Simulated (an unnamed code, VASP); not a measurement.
CuGe4 in VASP and in the unnamed code

```xyz
5
Lattice="4.0304 0.0000 0.0000 -2.0152 3.4904 0.0000 0.0000 0.0000 21.5984" Properties=species:S:1:pos:R:3 pbc="T T T"
Ge    0.0000    2.3269    4.0000
Ge    0.0000    0.0000    4.8227
Ge    0.0000    0.0000    7.4366
Ge    2.0152    1.1635    8.1984
Cu    2.0152    1.9391   10.9984
```

Alike in both runs: task single point; functional PBE; dispersion D3(BJ); k mesh 9 × 9 × 1; occupations gaussian, width 0.1 eV; no spin polarisation.

|  | VASP | unnamed code |
| --- | --- | --- |
| version | VASP 6.6.1 | unnamed code |
| potentials or method | VASP PAW PBE potentials, release 64 (Ge_d, Cu) | scalar-relativistic, plane waves, PAW |
| plane-wave cutoff (eV) | 520 | 420 |
| valence electrons in the cell | 67 | 75 |

|  | VASP | unnamed code | unnamed code less VASP |
| --- | --- | --- | --- |
| gap on the k mesh at the Fermi level (eV) | none | none | - |
| rms of the force components (eV/Å) | 0.327 | 0.329 | +0.0024 |

Atom by atom the forces differ by 0.002 eV/Å (rms over components). A gap of «none» marks a metal or a gap that the smearing closes. VASP's potentials hold 67 valence electrons a cell and the unnamed code's 75, so a difference there can come from the potentials and not from the codes.

Cost of the runs:

- unnamed code: 41 s of wall time on 1 thread of an Arm Neoverse V1, started by `dft run input.yaml --threads 1 --pin off --max-ram 3072MiB --backend cpu --events-out ev --progress --plain --runs-dir out`.

Each time is that of a single run on a shared host, so it is rough. A run may also have computed things that aren't shown. The unnamed code was a development build. These times show the scale of the cost.
